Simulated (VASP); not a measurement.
# Mg2Si (Fm-3m) in VASP: further runs

Aim: see how the results for Mg2Si move with the level of theory and the settings. Levels: PBE, HSE06. Tasks: single point.

Everything below comes from runs of VASP 6.6.1. Logs are shortened: lines on timing, memory, paths and dates and some standing lists are left out, and cuts for length are marked.

### Step 1. The cell of the first run

Symmetry: Fm-3m, No. 225, cubic system. Conventional cell: a = 6.338 Å, b = 6.338 Å, c = 6.338 Å, α = 90.00°, β = 90.00°, γ = 90.00°. Within 3.6 Å of Mg (site symmetry -43m) lie 4 Si at 2.74 Å and 6 Mg at 3.17 Å. Within 3.6 Å of Si (site symmetry m-3m) lie 8 Mg at 2.74 Å.

### Step 2. Single point, PBE

Input file INCAR:

```
SYSTEM = Mg2Si
  PREC = Accurate
  ENCUT = 600
  EDIFF = 1E-6
  ISMEAR = -1
  SIGMA = 0.2
  LREAL = .False.
  LASPH = .True.
  NELM = 120
  ALGO = Normal
  ISIF = 2
  LWAVE = .False.
  LCHARG = .False.
  GGA = PE
  NBANDS = 11
  GGA_COMPAT = .False.
```

Input file KPOINTS:

```
Automatic mesh
0
Gamma
  6 6 6
  0 0 0
```

Input file POSCAR:

```
Mg2Si
1.0
    0.0000000000      3.1689705500      3.1689705500
    3.1689705500      0.0000000000      3.1689705500
    3.1689705500      3.1689705500      0.0000000000
Mg Si
2 1
Direct
    0.2500000000      0.2500000000      0.2500000000
    0.7500000000      0.7500000000      0.7500000000
    0.0000000000      0.0000000000      0.0000000000
```

Potentials or basis: VASP PAW PBE potentials, release 64 (Mg, Si).

Command:

```bash
cat potpaw_PBE.64/Mg/POTCAR potpaw_PBE.64/Si/POTCAR > POTCAR
mpirun -np 1 vasp_std > vasp.out
```

OUTCAR:

```text
SYSTEM = Mg2Si
   PREC = Accurate
   ENCUT = 600
   EDIFF = 1E-6
   ISMEAR = -1
   LREAL = .False.
   LASPH = .True.
   NELM = 120
   ISIF = 2
   GGA = PE

 ion  position               nearest neighbor table
   1  0.250  0.250  0.250-   3 2.74   3 2.74   3 2.74   3 2.74   2 3.17   2 3.17   2 3.17   2 3.17
                             2 3.17   2 3.17
   2  0.750  0.750  0.750-   3 2.74   3 2.74   3 2.74   3 2.74   1 3.17   1 3.17   1 3.17   1 3.17
                             1 3.17   1 3.17
   3  0.000  0.000  0.000-   2 2.74   2 2.74   2 2.74   1 2.74   1 2.74   1 2.74   2 2.74   1 2.74

  LATTYP: Found a face centered cubic cell.
 ALAT       =     6.3379411000

  Lattice vectors:

 A1 = (   0.0000000000,   3.1689705500,   3.1689705500)
 A2 = (   3.1689705500,   0.0000000000,   3.1689705500)
 A3 = (   3.1689705500,   3.1689705500,   0.0000000000)

Analysis of symmetry for initial positions (statically):
=====================================================================
 Subroutine PRICEL returns:
 Original cell was already a primitive cell.

 Routine SETGRP: Setting up the symmetry group for a
 face centered cubic supercell.

 Subroutine GETGRP returns: Found 48 space group operations
 (whereof 48 operations were pure point group operations)
 out of a pool of 48 trial point group operations.

The static configuration has the point symmetry O_h .

Analysis of symmetry for dynamics (positions and initial velocities):
=====================================================================
 Subroutine PRICEL returns:
 Original cell was already a primitive cell.

 Routine SETGRP: Setting up the symmetry group for a
 face centered cubic supercell.

 Subroutine GETGRP returns: Found 48 space group operations
 (whereof 48 operations were pure point group operations)
 out of a pool of 48 trial point group operations.

The dynamic configuration has the point symmetry O_h .

 Subroutine INISYM returns: Found 48 space group operations
 (whereof 48 operations are pure point group operations),
 and found     1 'primitive' translations

----------------------------------------------------------------------------------------

                                     Primitive cell

  volume of cell :      63.6480

  direct lattice vectors                    reciprocal lattice vectors
     0.000000000  3.168970550  3.168970550    -0.157779945  0.157779945  0.157779945
     3.168970550  0.000000000  3.168970550     0.157779945 -0.157779945  0.157779945
     3.168970550  3.168970550  0.000000000     0.157779945  0.157779945 -0.157779945

  length of vectors
     4.481601131  4.481601131  4.481601131     0.273282882  0.273282882  0.273282882

  position of ions in fractional coordinates (direct lattice)
     0.250000000  0.250000000  0.250000000
     0.750000000  0.750000000  0.750000000
     0.000000000  0.000000000  0.000000000

  ion indices of the primitive-cell ions
   primitive index   ion index
                 1           1
                 2           2
                 3           3

----------------------------------------------------------------------------------------

 KPOINTS: Automatic mesh

Automatic generation of k-mesh.
 Grid dimensions read from file:
 generate k-points for:    6    6    6

 Generating k-lattice:

  Cartesian coordinates                     Fractional coordinates (reciprocal lattice)
    -0.026296658  0.026296658  0.026296658     0.166666667  0.000000000  0.000000000
     0.026296658 -0.026296658  0.026296658     0.000000000  0.166666667  0.000000000
     0.026296658  0.026296658 -0.026296658     0.000000000  0.000000000  0.166666667

  Length of vectors
     0.045547147  0.045547147  0.045547147

  Shift w.r.t. Gamma in fractional coordinates (k-lattice)
     0.000000000  0.000000000  0.000000000

 Subroutine IBZKPT returns following result:
 ===========================================

 Found     16 irreducible k-points:

 Following reciprocal coordinates:
            Coordinates               Weight
  0.000000  0.000000  0.000000      1.000000
  0.166667  0.000000  0.000000      8.000000
  0.333333  0.000000  0.000000      8.000000
  0.500000  0.000000  0.000000      4.000000
  0.166667  0.166667  0.000000      6.000000
  0.333333  0.166667  0.000000     24.000000
[... 8 lines left out ...]
 -0.333333  0.333333  0.166667     24.000000
 -0.333333  0.500000  0.166667     12.000000
   k-points           NKPTS =     16   k-points in BZ     NKDIM =     16   number of bands    NBANDS=     11
   number of dos      NEDOS =    301   number of ions     NIONS =      3
   total plane-waves  NPLWV =  46656
   dimension x,y,z NGX =    36 NGY =   36 NGZ =   36
   dimension x,y,z NGXF=    72 NGYF=   72 NGZF=   72
   ions per type =               2   1
   NGX,Y,Z   is equivalent  to a cutoff of  13.35, 13.35, 13.35 a.u.
   NGXF,Y,Z  is equivalent  to a cutoff of  26.71, 26.71, 26.71 a.u.
 SYSTEM =  Mg2Si
   PREC   = accura    normal or accurate (medium, high low for compatibility)
   ISTART =      0    job   : 0-new  1-cont  2-samecut
   ICHARG =      2    charge: 1-file 2-atom 10-const
   ISPIN  =      1    spin polarized calculation?
   LNONCOLLINEAR =      F non collinear calculations
   LSORBIT =      F    spin-orbit coupling
   LASPH  =      T    aspherical Exc in radial PAW
   ENCUT  =  600.0 eV  44.10 Ry    6.64 a.u.   8.95  8.95  8.95*2*pi/ulx,y,z
   NELM   =    120;   NELMIN=  2; NELMDL= -5     # of ELM steps
   EDIFF  = 0.1E-05   stopping-criterion for ELM
   LREAL  =      F    real-space projection
   EDIFFG = 0.1E-04   stopping-criterion for IOM
   NSW    =      0    number of steps for IOM
   IBRION =     -1    ionic relax: 0-MD 1-quasi-New 2-CG
   NFREE  =      0    steps in history (QN), initial steepest desc. (CG)
   ISIF   =      2    stress and relaxation
   ISYM   =      2    0-nonsym 1-usesym 2-fastsym
   POTIM  = 0.5000    time-step for ionic-motion
   TEBEG  =    0.0;   TEEND  =   0.0 temperature during run
   PSTRESS=    0.0 pullay stress
   NELECT =       8.0000    total number of electrons
   NUPDOWN=      -1.0000    fix difference up-down
   EMIN   =  10.00;   EMAX   =-10.00  energy-range for DOS
   EFERMI =   0.00;   METHOD = LEGACY
   ISMEAR =    -1;   SIGMA  =   0.20  broadening in eV -4-tet -1-fermi 0-gaus
   EFERMI_NEDOS =   21; number of points for ismear=-14 and -15
   IALGO  =     38    algorithm
   IMIX   =      4    mixing-type and parameters
     AMIX     =   0.40;   BMIX     =  1.00
     AMIX_MAG =   1.60;   BMIX_MAG =  1.00
  volume/ion in A,a.u.               =      21.22       143.17
  Fermi-wavevector in a.u.,A,eV,Ry     =   0.820056  1.549680  9.149798  0.672491
  Thomas-Fermi vector in A             =   1.930970
   LORBIT       =      0    0 simple, 1 ext, 2 COOP (PROOUT), +10 PAW based schemes
   GGA     = PE    functional components
   LHFCALC =     F    Hartree Fock is set to
   AEXX    =    0.0000 exact exchange contribution
   IVDW    =     0    specifies the selected vdW correction
   LEPSILON=     F    determine dielectric tensor
   LRPA    =     F    only Hartree local field effects (RPA)
 non-spin polarized calculation
  energy-cutoff  :      600.00
  volume of cell :       63.65
 maximum number of plane-waves:      2158
   NGX = 17   NGY = 17   NGZ = 17

 number of electron       8.0000000 magnetization

 Free energy of the ion-electron system (eV)
  ---------------------------------------------------
  ext. energy  EPLUGINS =         0.00000000
  ---------------------------------------------------
  free energy    TOTEN  =        -8.91478962 eV

  energy without entropy =       -8.85828239  energy(sigma->0) =       -8.88653601

 E-fermi :   3.7863     XC(G=0):  -8.8145

 val. band max:        3.6197613791   @ k =   0.0000   0.0000   0.0000
 cond. band min:       3.8295097207   @ k =   0.5000   0.5000   0.0000
 fundamental gap:      0.2097483415
 Fermi energy:         3.7863442217

 k-point     1 :       0.0000    0.0000    0.0000
  band No.  band energies     occupation
      1      -5.5150      2.00000
      2       3.6198      1.39394
      3       3.6198      1.39394
      4       3.6198      1.39394
      5       5.5337      0.00032
      6       6.2072      0.00001
      7       6.2072      0.00001
      8       6.2072      0.00001
      9       9.2807      0.00000
     10       9.2807      0.00000
     11      10.1738      0.00000

 k-point     2 :       0.1667    0.0000    0.0000
  band No.  band energies     occupation
      1      -5.2669      2.00000
      2       1.9178      1.99982
      3       3.3733      1.77498
      4       3.3733      1.77498
      5       5.5755      0.00026
      6       6.6107      0.00000
      7       6.6107      0.00000
      8       7.4693      0.00000
      9       8.5314      0.00000
     10       8.5314      0.00000
     11      10.2134      0.00000

 k-point     3 :       0.3333    0.0000    0.0000
  band No.  band energies     occupation
      1      -4.6055      2.00000
      2      -0.1336      2.00000
      3       3.0416      1.95284
      4       3.0416      1.95284
      5       5.0935      0.00290
      6       6.4540      0.00000
      7       6.4540      0.00000
      8       8.8582      0.00000
      9       9.4193      0.00000
     10       9.4193      0.00000
     11      10.2685      0.00000
[... 155 lines left out ...]
 k-point    15 :      -0.3333    0.3333    0.1667
  band No.  band energies     occupation
      1      -3.6625      2.00000
      2      -0.4772      2.00000
      3       0.5533      2.00000
      4       1.6595      1.99995
      5       5.9056      0.00005
      6       6.4133      0.00000
      7       8.0440      0.00000
      8       8.6061      0.00000
      9       9.5874      0.00000
     10      11.7582      0.00000
     11      12.7000      0.00000

 k-point    16 :      -0.3333    0.5000    0.1667
  band No.  band energies     occupation
      1      -3.4875      2.00000
      2      -0.4391      2.00000
      3       0.6272      2.00000
      4       1.0959      2.00000
      5       5.3699      0.00073
      6       5.7716      0.00010
      7       8.6878      0.00000
      8       8.8138      0.00000
      9      11.8460      0.00000
     10      12.0922      0.00000
     11      12.3872      0.00000

------------------------ aborting loop because EDIFF is reached ----------------------------------------

  FORCE on cell =-STRESS in cart. coord.  units (eV):
  Direction    XX          YY          ZZ          XY          YZ          ZX
  --------------------------------------------------------------------------------------
  -------------------------------------------------------------------------------------
  Total        0.2294152      0.2294152      0.2294152     -0.0000000     -0.0000000      0.0000000
  in kB        5.7749491      5.7749491      5.7749491     -0.0000000     -0.0000000      0.0000000
  external PRESSURE =       5.7749491 kB  Pullay stress =       0.0000000 kB

 VOLUME and BASIS-vectors are now :
 -----------------------------------------------------------------------------
  energy-cutoff  :      600.00
  volume of cell :       63.65
      direct lattice vectors                 reciprocal lattice vectors
     0.000000000  3.168970550  3.168970550    -0.157779945  0.157779945  0.157779945
     3.168970550  0.000000000  3.168970550     0.157779945 -0.157779945  0.157779945
     3.168970550  3.168970550  0.000000000     0.157779945  0.157779945 -0.157779945

 POSITION                                       TOTAL-FORCE (eV/Angst)
 -----------------------------------------------------------------------------------
      1.58449      1.58449      1.58449        -0.000000     -0.000000     -0.000000
      4.75346      4.75346      4.75346         0.000000      0.000000      0.000000
      0.00000      0.00000      0.00000        -0.000000      0.000000     -0.000000
 -----------------------------------------------------------------------------------
    total drift:                               -0.000000     -0.000000     -0.000000

  FREE ENERGIE OF THE ION-ELECTRON SYSTEM (eV)
  ---------------------------------------------------
  free  energy   TOTEN  =        -8.9147896224 eV

  energy  without entropy=       -8.8582823908  energy(sigma->0) =       -8.88653601
```

Wall time 14 s (1 thread of Intel Xeon 8259CL, shared host); peak memory 0.2 GiB.

What came out:

| Quantity | Value |
| --- | --- |
| Free energy | -8.9148 eV |
| Pressure | 0.6 GPa |
| Band gap on the k mesh | 0.21 eV (least direct gap 1.91 eV) |

Levels at points of the mesh, in eV from the valence-band top:
```csv
k point,band 1,band 2,band 3,band 4,band 5,band 6,band 7,band 8
"(0.00, 0.00, 0.00)",-9.13,0.00,0.00,0.00,1.91,2.59,2.59,2.59
"(0.50, 0.00, 0.00)",-7.70,-4.77,-0.70,-0.70,1.29,2.57,2.57,5.04
"(0.50, 0.50, 0.00)",-7.14,-4.44,-1.95,-1.95,0.21,0.43,7.97,7.97
```

Caveat: semilocal functionals underestimate gaps, and a narrow one can read as zero. A k mesh can miss the band edges.

### Step 3. Single point, HSE06

POSCAR is that of step 2.

Input file INCAR.step1:

```
SYSTEM = Mg2Si
  ALGO = Normal
  EDIFF = 1E-5
  ENCUT = 520
  GGA = PE
  GGA_COMPAT = .FALSE.
  ISIF = 2
  ISMEAR = 0
  LASPH = .TRUE.
  LCHARG = .FALSE.
  LREAL = .FALSE.
  LWAVE = .TRUE.
  NBANDS = 11
  NELM = 120
  PREC = Accurate
  SIGMA = 0.01
```

Input file INCAR.step2:

```
SYSTEM = Mg2Si
  ALGO = Normal
  EDIFF = 1E-6
  ENCUT = 520
  GGA = PE
  GGA_COMPAT = .FALSE.
  HFSCREEN = 0.2079
  ISIF = 2
  ISMEAR = 0
  ISTART = 1
  LASPH = .TRUE.
  LCHARG = .FALSE.
  LHFCALC = .TRUE.
  LREAL = .FALSE.
  LWAVE = .FALSE.
  NBANDS = 11
  NELM = 120
  PREC = Accurate
  PRECFOCK = Normal
  SIGMA = 0.01
```

Input file KPOINTS:

```
k-points
0
G
  2 2 2
  0 0 0
```

Potentials or basis: VASP PAW PBE potentials, release 64 (Mg, Si).

Command:

```bash
cat potpaw_PBE.64/Mg/POTCAR potpaw_PBE.64/Si/POTCAR > POTCAR
cp INCAR.step1 INCAR
mpirun -np 1 vasp_std > vasp.out
cp INCAR.step2 INCAR
mpirun -np 1 vasp_std > vasp.out
```

It took 46 s on 1 thread of Intel Xeon 8259CL, shared host; peak memory 0.3 GiB.

The run converged. Its results:

| Quantity | Value |
| --- | --- |
| Free energy | -7.9639 eV |
| Pressure | 1.1 GPa |
| Band gap on the k mesh | 0.65 eV (least direct gap 2.78 eV) |

Levels at points of the mesh, in eV from the valence-band top:
| k point | band 1 | band 2 | band 3 | band 4 | band 5 | band 6 | band 7 | band 8 |
| --- | --- | --- | --- | --- | --- | --- | --- | --- |
| (0.00, 0.00, 0.00) | -10.10 | 0.00 | 0.00 | 0.00 | 2.84 | 3.16 | 3.16 | 3.16 |
| (0.50, 0.00, 0.00) | -8.43 | -5.25 | -0.79 | -0.79 | 1.99 | 3.10 | 3.10 | 5.69 |
| (0.50, 0.50, 0.00) | -7.76 | -4.88 | -2.18 | -2.18 | 0.65 | 0.91 | 8.95 | 8.95 |

Caveat: the k points lie up to 0.86 Å⁻¹ apart, too coarse for converged energies, forces and pressures; the PAW data sets were made with another functional, which shifts forces and pressure a little.
